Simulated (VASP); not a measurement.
The system is Hf3Ta2F.

```
Hf Ta F
1.0
     2.96835    0.00000    0.00000
     0.00000    2.96835    0.00000
     0.00000    0.00000   12.80024
Hf Ta F
3 2 1
Cartesian
  1.4842 1.4842 1.8978
  1.4842 1.4842 6.4001
  1.4842 1.4842 10.9025
  0.0000 0.0000 4.0418
  0.0000 0.0000 8.7584
  0.0000 0.0000 0.0000
```

The cell was generated, and may not be a known phase.

| Item | Value |
| --- | --- |
| Program | VASP 6.6.1 |
| Task | relaxation of cell and atoms |
| Functional | PBE |
| Potentials or basis | VASP PAW PBE potentials, release 64 (Hf_pv, Ta_pv, F) |
| Cutoff | 600 eV |
| k mesh | 12 × 12 × 4 |
| Occupations | gaussian, width 0.1 eV |
| Spin | no spin polarisation |

At the start: pressure -0.5 GPa; volume 18.80 Å³/atom.

Q: Where does the relaxation end?

A: Over 13 steps the energy falls by 2.2 meV/atom and the volume is 18.81 Å³/atom (+0.1 %); space group P4/mmm (No. 123, to 0.1 Å) before and after.

Step by step:
```
step  energy change (eV)  largest force (eV/Å)  pressure (GPa)  volume (Å³)
   1              0.0000                0.1124           -0.48       112.78
   2             -0.0065                0.0848            0.83       111.86
   3             -0.0065                0.0838            0.82       111.87
   4             -0.0114                0.0871            0.39       112.31
   5             -0.0124                0.0896            0.06       112.64
   6             -0.0129                0.0458           -0.07       112.73
   7             -0.0129                0.0465           -0.16       112.79
   8             -0.0131                0.0388            0.07       112.60
   9             -0.0131                0.0390            0.06       112.61
  10             -0.0133                0.0269            0.06       112.65
  11             -0.0135                0.0164            0.04       112.77
  12             -0.0135                0.0146            0.03       112.76
  13             -0.0135                0.0036           -0.06       112.84
```

Final structure:
```
Hf Ta F
1.0
     2.99362    0.00000    0.00000
     0.00000    2.99362    0.00000
     0.00000    0.00000   12.59143
Hf Ta F
3 2 1
Direct
  0.50000 0.50000 0.14973
  0.50000 0.50000 0.50000
  0.50000 0.50000 0.85027
  0.00000 0.00000 0.31692
  0.00000 0.00000 0.68308
  0.00000 0.00000 0.00000
```

Run time: the PBE cell relaxation behind this (6 atoms in its input) needed 48 min on one MPI rank of Intel Xeon 8259CL. Launch command: `mpirun -np 1 vasp_std > vasp.out`. The host was shared, so the time is rough.
